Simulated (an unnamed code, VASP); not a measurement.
**Two plane-wave programs on SrVO3**

```
Sr V O
1.0
     3.84090    0.00000    0.00000
     0.00000    3.84090    0.00000
     0.00000    0.00000    3.84090
Sr V O
1 1 3
Direct
  0.50000 0.50000 0.50000
  0.00000 0.00000 0.00000
  0.50000 0.00000 0.00000
  0.00000 0.50000 0.00000
  0.00000 0.00000 0.50000
```

Alike in both runs: task single point; functional revPBE; k mesh 10 × 10 × 10; collinear spin.

|  | VASP | unnamed code |
| --- | --- | --- |
| version | VASP 6.6.1 | unnamed code |
| potentials or method | VASP PAW PBE potentials, release 64 (Sr_sv, V_sv, O) | scalar-relativistic, plane waves, PAW |
| plane-wave cutoff (eV) | 800 | 420 |
| occupations | methfessel-paxton of order 1, width 0.05 eV | cold, width 0.05 eV |
| valence electrons in the cell | 41 | 41 |

The unnamed code gave:

- gap on the k mesh at the Fermi level (eV): none
- pressure (GPa): 6.3
- net moment per atom (μB): 0.09
- size of the moment on the site where the two differ most (μB): 0.33

Question: Estimate VASP's values.

Answer: gap on the k mesh at the Fermi level (eV): none; pressure (GPa): 7.2; net moment per atom (μB): 0.09; size of the moment on the site where the two differ most (μB): 0.43.

VASP's potentials were made for PBE, not for revPBE. Site moments also hang on the region over which each program counts them. A gap of «none» marks a metal or a gap that the smearing closes. The unnamed code's warnings: stability check not made.

Time and hardware:

|  | VASP | unnamed code |
| --- | --- | --- |
| wall time | not given | 27 s |
| run on | 1 core | 1 thread |
| processor | Intel Xeon Platinum 8488C (Sapphire Rapids) | Arm Neoverse N1 |
| launch command | `mpirun -np 1 vasp_std > vasp.out` | `dft run input.yaml --threads 1 --pin off --max-ram 2560MiB --backend cpu --events-out ev --progress --plain --runs-dir out` |

Each run was timed once on a shared host, so it is rough. A run may also have computed things that aren't shown. The unnamed code was a development build.
